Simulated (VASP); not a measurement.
# MgO (Fm-3m) in VASP: notebook

Aim: see how the results for MgO move with the level of theory and the settings. Levels: PBE, PBE0. Tasks: single point.

Program: VASP 6.6.1. These are calculated values, not measurements. Logs are shortened: lines on timing, memory, paths and dates and some standing lists are left out, and cuts for length are marked.

### Step 1. The cell of the first run

The structure is cubic, space group Fm-3m (No. 225). Conventional cell: a = 4.217 Å, b = 4.217 Å, c = 4.217 Å, α = 90.00°, β = 90.00°, γ = 90.00°. Within 2.8 Å of Mg (site symmetry m-3m) lie 6 O at 2.11 Å. O (site symmetry m-3m) has 6 Mg at 2.11 Å within 2.8 Å.

### Step 2. Single point, PBE

Contents of INCAR:

```
SYSTEM = MgO
PREC = Accurate ; ENCUT = 600
EDIFF = 1E-6 ; ISMEAR = 1
SIGMA = 0.05 ; LREAL = .False.
LASPH = .True. ; NELM = 120
ALGO = Normal ; ISIF = 2
LWAVE = .False. ; LCHARG = .True.
GGA = PE ; LELF = .True.
LVHAR = .True. ; NBANDS = 11
GGA_COMPAT = .False.
```

Contents of KPOINTS:

```
Automatic mesh
0
Gamma
  4 4 4
  0 0 0
```

Contents of POSCAR:

```
MgO
1.0
    2.9818690000      0.0000000000      0.0000000000
    1.4909345000      2.5823743048      0.0000000000
    1.4909345000      0.8607914349      2.4346858433
Mg O
1 1
Direct
    0.0000000000      0.0000000000      0.0000000000
    0.5000000000      0.5000000000      0.5000000000
```

Potentials or basis: VASP PAW PBE potentials, release 64 (Mg, O).

Launch:

```
$ cat potpaw_PBE.64/Mg/POTCAR potpaw_PBE.64/O/POTCAR > POTCAR
$ mpirun -np 1 vasp_std > vasp.out
```

OUTCAR:

```text
SYSTEM = MgO
   PREC = Accurate
   ENCUT = 600
   EDIFF = 1E-6
   ISMEAR = 1
   LREAL = .False.
   LASPH = .True.
   NELM = 120
   ISIF = 2
   GGA = PE

 ion  position               nearest neighbor table
   1  0.000  0.000  0.000-   2 2.11   2 2.11   2 2.11   2 2.11   2 2.11   2 2.11
   2  0.500  0.500  0.500-   1 2.11   1 2.11   1 2.11   1 2.11   1 2.11   1 2.11

  LATTYP: Found a face centered cubic cell.
 ALAT       =     4.2169995811

  Lattice vectors:

 A1 = (   2.9818690000,   0.0000000000,   0.0000000000)
 A2 = (   1.4909345000,   2.5823743048,   0.0000000000)
 A3 = (   1.4909345000,   0.8607914349,   2.4346858433)

Analysis of symmetry for initial positions (statically):
=====================================================================
 Subroutine PRICEL returns:
 Original cell was already a primitive cell.

 Routine SETGRP: Setting up the symmetry group for a
 face centered cubic supercell.

 Subroutine GETGRP returns: Found 48 space group operations
 (whereof 48 operations were pure point group operations)
 out of a pool of 48 trial point group operations.

The static configuration has the point symmetry O_h .

Analysis of symmetry for dynamics (positions and initial velocities):
=====================================================================
 Subroutine PRICEL returns:
 Original cell was already a primitive cell.

 Routine SETGRP: Setting up the symmetry group for a
 face centered cubic supercell.

 Subroutine GETGRP returns: Found 48 space group operations
 (whereof 48 operations were pure point group operations)
 out of a pool of 48 trial point group operations.

The dynamic configuration has the point symmetry O_h .

 Subroutine INISYM returns: Found 48 space group operations
 (whereof 48 operations are pure point group operations),
 and found     1 'primitive' translations

----------------------------------------------------------------------------------------

                                     Primitive cell

  volume of cell :      18.7478

  direct lattice vectors                    reciprocal lattice vectors
     2.981869000  0.000000000  0.000000000     0.335360138 -0.193620266 -0.136910203
     1.490934500  2.582374305  0.000000000     0.000000000  0.387240532 -0.136910203
     1.490934500  0.860791435  2.434685843     0.000000000  0.000000000  0.410730609

  length of vectors
     2.981869000  2.981869000  2.981869000     0.410730609  0.410730609  0.410730609

  position of ions in fractional coordinates (direct lattice)
     0.000000000  0.000000000  0.000000000
     0.500000000  0.500000000  0.500000000

  ion indices of the primitive-cell ions
   primitive index   ion index
                 1           1
                 2           2

----------------------------------------------------------------------------------------

 KPOINTS: Automatic mesh

Automatic generation of k-mesh.
 Grid dimensions read from file:
 generate k-points for:    4    4    4

 Generating k-lattice:

  Cartesian coordinates                     Fractional coordinates (reciprocal lattice)
     0.083840035 -0.048405067 -0.034227551     0.250000000  0.000000000 -0.000000000
     0.000000000  0.096810133 -0.034227551     0.000000000  0.250000000 -0.000000000
     0.000000000  0.000000000  0.102682652     0.000000000  0.000000000  0.250000000

  Length of vectors
     0.102682652  0.102682652  0.102682652

  Shift w.r.t. Gamma in fractional coordinates (k-lattice)
     0.000000000  0.000000000  0.000000000

 Subroutine IBZKPT returns following result:
 ===========================================

 Found      8 irreducible k-points:

 Following reciprocal coordinates:
            Coordinates               Weight
  0.000000  0.000000  0.000000      1.000000
  0.250000 -0.000000 -0.000000      8.000000
  0.500000 -0.000000 -0.000000      4.000000
  0.250000  0.250000  0.000000      6.000000
  0.500000  0.250000  0.000000     24.000000
 -0.250000  0.250000  0.000000     12.000000
  0.500000  0.500000  0.000000      3.000000
 -0.250000  0.500000  0.250000      6.000000
   k-points           NKPTS =      8   k-points in BZ     NKDIM =      8   number of bands    NBANDS=     11
   number of dos      NEDOS =    301   number of ions     NIONS =      2
   total plane-waves  NPLWV =  13824
   dimension x,y,z NGX =    24 NGY =   24 NGZ =   24
   dimension x,y,z NGXF=    48 NGYF=   48 NGZF=   48
   ions per type =               1   1
   NGX,Y,Z   is equivalent  to a cutoff of  13.38, 13.38, 13.38 a.u.
   NGXF,Y,Z  is equivalent  to a cutoff of  26.76, 26.76, 26.76 a.u.
 SYSTEM =  MgO
   PREC   = accura    normal or accurate (medium, high low for compatibility)
   ISTART =      0    job   : 0-new  1-cont  2-samecut
   ICHARG =      2    charge: 1-file 2-atom 10-const
   ISPIN  =      1    spin polarized calculation?
   LNONCOLLINEAR =      F non collinear calculations
   LSORBIT =      F    spin-orbit coupling
   LASPH  =      T    aspherical Exc in radial PAW
   ENCUT  =  600.0 eV  44.10 Ry    6.64 a.u.   5.96  5.96  5.96*2*pi/ulx,y,z
   NELM   =    120;   NELMIN=  2; NELMDL= -5     # of ELM steps
   EDIFF  = 0.1E-05   stopping-criterion for ELM
   LREAL  =      F    real-space projection
   EDIFFG = 0.1E-04   stopping-criterion for IOM
   NSW    =      0    number of steps for IOM
   IBRION =     -1    ionic relax: 0-MD 1-quasi-New 2-CG
   NFREE  =      0    steps in history (QN), initial steepest desc. (CG)
   ISIF   =      2    stress and relaxation
   ISYM   =      2    0-nonsym 1-usesym 2-fastsym
   POTIM  = 0.5000    time-step for ionic-motion
   TEBEG  =    0.0;   TEEND  =   0.0 temperature during run
   PSTRESS=    0.0 pullay stress
   NELECT =       8.0000    total number of electrons
   NUPDOWN=      -1.0000    fix difference up-down
   EMIN   =  10.00;   EMAX   =-10.00  energy-range for DOS
   EFERMI =   0.00;   METHOD = LEGACY
   ISMEAR =     1;   SIGMA  =   0.05  broadening in eV -4-tet -1-fermi 0-gaus
   EFERMI_NEDOS =   21; number of points for ismear=-14 and -15
   IALGO  =     38    algorithm
   IMIX   =      4    mixing-type and parameters
     AMIX     =   0.40;   BMIX     =  1.00
     AMIX_MAG =   1.60;   BMIX_MAG =  1.00
  volume/ion in A,a.u.               =       9.37        63.26
  Fermi-wavevector in a.u.,A,eV,Ry     =   1.232503  2.329093 20.668111  1.519063
  Thomas-Fermi vector in A             =   2.367270
   LORBIT       =      0    0 simple, 1 ext, 2 COOP (PROOUT), +10 PAW based schemes
   GGA     = PE    functional components
   LHFCALC =     F    Hartree Fock is set to
   AEXX    =    0.0000 exact exchange contribution
   IVDW    =     0    specifies the selected vdW correction
   LEPSILON=     F    determine dielectric tensor
   LRPA    =     F    only Hartree local field effects (RPA)
 non-spin polarized calculation
 Methfessel and Paxton  Order N= 1 SIGMA  =   0.05
  energy-cutoff  :      600.00
  volume of cell :       18.75
 maximum number of plane-waves:       636
   NGX = 11   NGY = 11   NGZ = 11

 number of electron       8.0000005 magnetization

 Free energy of the ion-electron system (eV)
  ---------------------------------------------------
  ext. energy  EPLUGINS =         0.00000000
  ---------------------------------------------------
  free energy    TOTEN  =       -11.89753086 eV

  energy without entropy =      -11.89766675  energy(sigma->0) =      -11.89757616

 E-fermi :   3.2160     XC(G=0): -11.0585

 val. band max:        3.1739211649   @ k =   0.0000   0.0000   0.0000
 cond. band min:       7.8595228309   @ k =   0.0000   0.0000   0.0000
 fundamental gap:      4.6856016660
 Fermi energy:         3.2160150662

 k-point     1 :       0.0000    0.0000    0.0000
  band No.  band energies     occupation
      1     -14.0726      2.00000
      2       3.1739      2.00000
      3       3.1739      2.00000
      4       3.1739      2.00000
      5       7.8595      0.00000
      6      18.9435      0.00000
      7      18.9435      0.00000
      8      18.9435      0.00000
      9      22.8518      0.00000
     10      24.6204      0.00000
     11      24.6204      0.00000

 k-point     2 :       0.2500   -0.0000   -0.0000
  band No.  band energies     occupation
      1     -13.4888      2.00000
      2       0.5183      2.00000
      3       2.8350      2.00000
      4       2.8350      2.00000
      5      10.2237      0.00000
      6      15.7188      0.00000
      7      19.7871      0.00000
      8      19.7871      0.00000
      9      23.2576      0.00000
     10      23.2576      0.00000
     11      25.0955      0.00000

 k-point     3 :       0.5000   -0.0000   -0.0000
  band No.  band energies     occupation
      1     -12.7965      2.00000
      2      -1.4329      2.00000
      3       2.5240      2.00000
      4       2.5240      2.00000
      5      11.0398      0.00000
      6      15.7362      0.00000
      7      19.4368      0.00000
      8      19.4368      0.00000
      9      23.9999      0.00000
     10      25.6212      0.00000
     11      25.6212      0.00000

 k-point     4 :       0.2500    0.2500    0.0000
  band No.  band energies     occupation
      1     -13.3269      2.00000
      2       0.5454      2.00000
      3       2.4387      2.00000
      4       2.4387      2.00000
      5      11.2026      0.00000
      6      14.3197      0.00000
      7      18.6141      0.00000
      8      20.5926      0.00000
      9      20.5926      0.00000
     10      26.4925      0.00000
     11      30.3838      0.00000

 k-point     5 :       0.5000    0.2500    0.0000
  band No.  band energies     occupation
      1     -12.6779      2.00000
      2      -0.6336      2.00000
      3       1.2634      2.00000
      4       2.1590      2.00000
      5      12.8378      0.00000
      6      14.7117      0.00000
      7      16.4220      0.00000
      8      20.7683      0.00000
      9      21.9125      0.00000
     10      27.6053      0.00000
     11      29.8516      0.00000

 k-point     6 :      -0.2500    0.2500    0.0000
  band No.  band energies     occupation
      1     -12.8684      2.00000
      2      -0.3163      2.00000
      3       1.1813      2.00000
      4       2.5243      2.00000
      5      12.6147      0.00000
      6      14.9364      0.00000
      7      17.1469      0.00000
      8      20.6410      0.00000
      9      23.1120      0.00000
     10      24.0976      0.00000
     11      28.8344      0.00000

 k-point     7 :       0.5000    0.5000    0.0000
  band No.  band energies     occupation
      1     -12.5391      2.00000
      2      -0.9007      2.00000
      3       1.8287      2.00000
      4       1.8287      2.00000
      5      12.2798      0.00000
      6      13.0937      0.00000
      7      16.2319      0.00000
      8      22.0840      0.00000
      9      22.0840      0.00000
     10      28.4034      0.00000
     11      29.9581      0.00000

 k-point     8 :      -0.2500    0.5000    0.2500
  band No.  band energies     occupation
      1     -12.4867      2.00000
      2       0.2262      2.00000
      3       0.2262      2.00000
      4       1.4085      2.00000
      5      14.7926      0.00000
      6      14.7926      0.00000
      7      15.2889      0.00000
      8      18.6280      0.00000
      9      25.0649      0.00000
     10      25.0649      0.00000
     11      29.4295      0.00000

------------------------ aborting loop because EDIFF is reached ----------------------------------------

  FORCE on cell =-STRESS in cart. coord.  units (eV):
  Direction    XX          YY          ZZ          XY          YZ          ZX
  --------------------------------------------------------------------------------------
  -------------------------------------------------------------------------------------
  Total        0.3674064      0.3674064      0.3674064      0.0000000     -0.0000000      0.0000000
  in kB       31.3983391     31.3983391     31.3983391      0.0000000     -0.0000000      0.0000000
  external PRESSURE =      31.3983391 kB  Pullay stress =       0.0000000 kB

 VOLUME and BASIS-vectors are now :
 -----------------------------------------------------------------------------
  energy-cutoff  :      600.00
  volume of cell :       18.75
      direct lattice vectors                 reciprocal lattice vectors
     2.981869000  0.000000000  0.000000000     0.335360138 -0.193620266 -0.136910203
     1.490934500  2.582374305  0.000000000     0.000000000  0.387240532 -0.136910203
     1.490934500  0.860791435  2.434685843     0.000000000  0.000000000  0.410730609

 POSITION                                       TOTAL-FORCE (eV/Angst)
 -----------------------------------------------------------------------------------
      0.00000      0.00000      0.00000        -0.000000     -0.000000      0.000000
      2.98187      1.72158      1.21734         0.000000      0.000000      0.000000
 -----------------------------------------------------------------------------------
    total drift:                               -0.000000      0.000000     -0.000000

  FREE ENERGIE OF THE ION-ELECTRON SYSTEM (eV)
  ---------------------------------------------------
  free  energy   TOTEN  =       -11.8975308649 eV

  energy  without entropy=      -11.8976667533  energy(sigma->0) =      -11.89757616
```

Run time: 6.3 s. Hardware: 1 thread of Intel Xeon 8481C, shared host; peak memory 0.14 GiB.

What came out:

- Free energy: -11.8975 eV
- Pressure: 3.1 GPa
- Band gap on the k mesh: 4.69 eV

Levels at points of the mesh, in eV from the valence-band top:
| k point | band 1 | band 2 | band 3 | band 4 | band 5 | band 6 | band 7 | band 8 |
| --- | --- | --- | --- | --- | --- | --- | --- | --- |
| (0.00, 0.00, 0.00) | -17.25 | 0.00 | 0.00 | 0.00 | 4.69 | 15.77 | 15.77 | 15.77 |
| (0.50, 0.00, 0.00) | -15.97 | -4.61 | -0.65 | -0.65 | 7.87 | 12.56 | 16.26 | 16.26 |
| (0.50, 0.50, 0.00) | -15.71 | -4.07 | -1.35 | -1.35 | 9.11 | 9.92 | 13.06 | 18.91 |

Caveat: the k points lie up to 0.65 Å⁻¹ apart.

### Step 3. Single point, PBE0

POSCAR is that of step 2.

Contents of INCAR.step1:

```
  PREC = Accurate
  ENCUT = 520
  EDIFF = 1E-5
  ISMEAR = 1
  SIGMA = 0.05
  LREAL = False
  LASPH = True
  NELM = 120
  ALGO = Normal
  ISIF = 2
  LWAVE = True
  LCHARG = False
  GGA = PE
  NBANDS = 11
  GGA_COMPAT = False
```

Contents of INCAR.step2:

```
  PREC = Accurate
  ENCUT = 520
  EDIFF = 1E-6
  ISMEAR = 1
  SIGMA = 0.05
  LREAL = False
  LASPH = True
  NELM = 120
  ALGO = Normal
  ISIF = 2
  LWAVE = False
  LCHARG = False
  GGA = PE
  LHFCALC = True
  AEXX = 0.25
  PRECFOCK = Normal
  ISTART = 1
  NBANDS = 11
  GGA_COMPAT = False
```

Contents of KPOINTS:

```
Automatic mesh
0
Gamma
  4 4 4
```

Potentials or basis: VASP PAW PBE potentials, release 64 (Mg, O).

Launch:

```
$ cat potpaw_PBE.64/Mg/POTCAR potpaw_PBE.64/O/POTCAR > POTCAR
$ cp INCAR.step1 INCAR
$ mpirun -np 1 vasp_std > vasp.out
$ cp INCAR.step2 INCAR
$ mpirun -np 1 vasp_std > vasp.out
```

It took 3.2 min on 1 thread of Intel Xeon 8481C, shared host; peak memory 0.15 GiB.

It converged, with:

```yaml
Free_energy: -14.8004 eV
Pressure: -2.2 GPa
Band_gap_on_the_k_mesh: 7.19 eV
```

Levels at points of the mesh, in eV from the valence-band top:
```
           k point  band 1  band 2  band 3  band 4  band 5  band 6  band 7  band 8
(0.00, 0.00, 0.00)  -18.83   -0.06   -0.01    0.00    7.19   18.52   18.52   18.52
(0.50, 0.00, 0.00)  -17.49   -4.95   -0.73   -0.73   10.42   15.60   19.07   19.07
(0.50, 0.50, 0.00)  -17.21   -4.40   -1.49   -1.49   11.61   12.59   16.10   22.10
```

Caveat: the k points lie up to 0.65 Å⁻¹ apart; the PAW data sets were made with another functional, which shifts forces and pressure a little.
